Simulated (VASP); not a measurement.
A run of VASP 6.6.1 is set up as follows.

File INCAR:

```
PREC = Accurate
ENCUT = 520
EDIFF = 1E-6
ISMEAR = 0
SIGMA = 0.02
LREAL = False
LASPH = True
NELM = 60
ALGO = Normal
ISIF = 2
LWAVE = False
LCHARG = False
GGA = PS
NBANDS = 49
```

Contents of KPOINTS:

```
Automatic mesh
0
Gamma
  12 12 1
```

Contents of POSCAR:

```
WS2
1.0
    3.0987508911      0.0000000000      0.0000000000
   -1.5493754456      2.6835969917      0.0000000000
    0.0000000000      0.0000000000     28.5736914731
W S
3 6
Direct
    0.6666666667      0.3333333333      0.6597253902
    0.3333333333      0.6666666667      0.8831981835
    0.3333333333      0.6666666667      0.4362544233
    0.6666666667      0.3333333333      0.9386413315
    0.6666666667      0.3333333333      0.4917406087
    0.3333333333      0.6666666667      0.7152069338
    0.6666666667      0.3333333333      0.8277119964
    0.6666666667      0.3333333333      0.3808112810
    0.3333333333      0.6666666667      0.6042438415
```

Potentials or basis: VASP PAW PBE potentials, release 64 (W_sv, S).

Launch:

```console
$ cat potpaw_PBE.64/W_sv/POTCAR potpaw_PBE.64/S/POTCAR > POTCAR
$ mpirun -np 1 vasp_std > vasp.out
```

Q: Predict the band gap on the k mesh.

A: 1.42 eV (least direct gap 2.12 eV).

Q: Estimate the largest force.

A: 0.023 eV/Å.

Forces in eV/Å, atoms in the order of the input:
```
W    0.000  0.000  0.000
W    0.000  0.000  0.001
W    0.000  0.000 -0.001
S    0.000  0.000  0.023
S    0.000  0.000  0.022
S    0.000  0.000  0.022
S    0.000  0.000 -0.022
S    0.000  0.000 -0.023
S    0.000  0.000 -0.022
```

Caveat: there is no dipole correction, which matters where the two faces differ; the PAW data sets were made with another functional, which shifts forces and pressure a little; spin-orbit coupling is left out, which moves the levels of the heavy elements.

Run time: the PBEsol single point behind this (9 atoms in its input) took 6.1 min on one MPI rank of Intel Xeon Platinum 8488C (Sapphire Rapids). The host was shared with other jobs.
